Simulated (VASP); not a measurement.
Write the native input for VASP 6.6.1 that does the following.

| Property | Result |
| --- | --- |
| Task | single point |
| Functional | PBE |
| Potentials or basis | VASP PAW PBE potentials, release 64 (Zr_sv) |
| Cutoff | 500 eV |
| k mesh | 16 × 16 × 14 |
| Occupations | fermi-dirac, width 0.1 eV |
| Spin | no spin polarisation |
| Dipole correction | no |
| Further INCAR settings | ALGO = Normal; EDIFF = 1e-06; NBANDS = 12 |

The structure of Zr lies in POSCAR:

```
Zr
1.0
    2.6801982505      0.0000000000      0.0000000000
   -1.3400991253      2.3211197721      0.0000000000
    0.0000000000      0.0000000000      2.6090060449
Zr
1
Direct
    0.0000000000      0.0000000000      0.0000000000
```

This isn't the form of Zr at room conditions, which is hcp.

These files were run (other wordings do the same):

INCAR

```
SYSTEM = Zr
ALGO = Normal
EDIFF = 1E-6
ENCUT = 500
GGA = PE
GGA_COMPAT = .FALSE.
ISIF = 2
ISMEAR = -1
LASPH = .TRUE.
LCHARG = .FALSE.
LREAL = .FALSE.
LWAVE = .FALSE.
NBANDS = 12
NELM = 120
PREC = Accurate
SIGMA = 0.1
```

KPOINTS

```
k-points
0
G
  16 16 14
  0 0 0
```

Potentials or basis: VASP PAW PBE potentials, release 64 (Zr_sv).

Launch:

```console
$ cat potpaw_PBE.64/Zr_sv/POTCAR > POTCAR
$ mpirun -np 1 vasp_std > vasp.out
```

It gave:

```json
{"Pressure": "61.2 GPa", "Band gap on the k mesh": "zero (bands 6 and 7 overlap by 2.09 eV)"}
```

Caveat: the cell stands under pressure.

It took 56 s on 1 thread of Intel Xeon 8481C, on a shared host, peak memory 0.16 GiB.
